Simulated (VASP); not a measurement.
A run of VASP 6.6.1:

Contents of POSCAR:

```
CaHg
1.0
    3.7546500000      0.0000000000      0.0000000000
    0.0000000000      3.7546500000      0.0000000000
    0.0000000000      0.0000000000      3.7546500000
Ca Hg
1 1
Direct
    0.0055100000      0.9978800000      0.9954053456
    0.4937500000      0.5045800000      0.4992700000
```

INCAR.step1

```
SYSTEM = CaHg
PREC = Accurate
ENCUT = 520
ISMEAR = -1
SIGMA = 0.3
LREAL = .False.
LASPH = .True.
NELM = 100
NBANDS = 18
GGA = PE
ALGO = Normal
EDIFF = 1E-4
LWAVE = .True.
LCHARG = .False.
```

The input INCAR.step2:

```
SYSTEM = CaHg
PREC = Accurate
ENCUT = 520
EDIFF = 1E-6
ISMEAR = -1
SIGMA = 0.3
LREAL = .False.
LASPH = .True.
NELM = 100
ALGO = Normal
ISIF = 2
LWAVE = .False.
LCHARG = .False.
METAGGA = R2SCAN
LMIXTAU = .True.
NBANDS = 18
ISTART = 1
```

The input KPOINTS:

```
regular mesh
0
Gamma
  5 5 5
  0 0 0
```

Potentials or basis: VASP PAW PBE potentials, release 64 (Ca_sv, Hg).

Run with:

```bash
$ cat potpaw_PBE.64/Ca_sv/POTCAR potpaw_PBE.64/Hg/POTCAR > POTCAR
$ cp INCAR.step1 INCAR
$ mpirun -np 1 vasp_std > vasp.out
$ cp INCAR.step2 INCAR
$ mpirun -np 1 vasp_std > vasp.out
```

Hardware: 1 thread of Intel(R) Xeon(R) 6975P-C (Granite Rapids) (shared host).

Task: Estimate the wall time of this run.

Result: Run time: 72 s on 1 thread of Intel(R) Xeon(R) 6975P-C (Granite Rapids), with other jobs on the host, peak memory 0.2 GiB. Counts: k points 63.
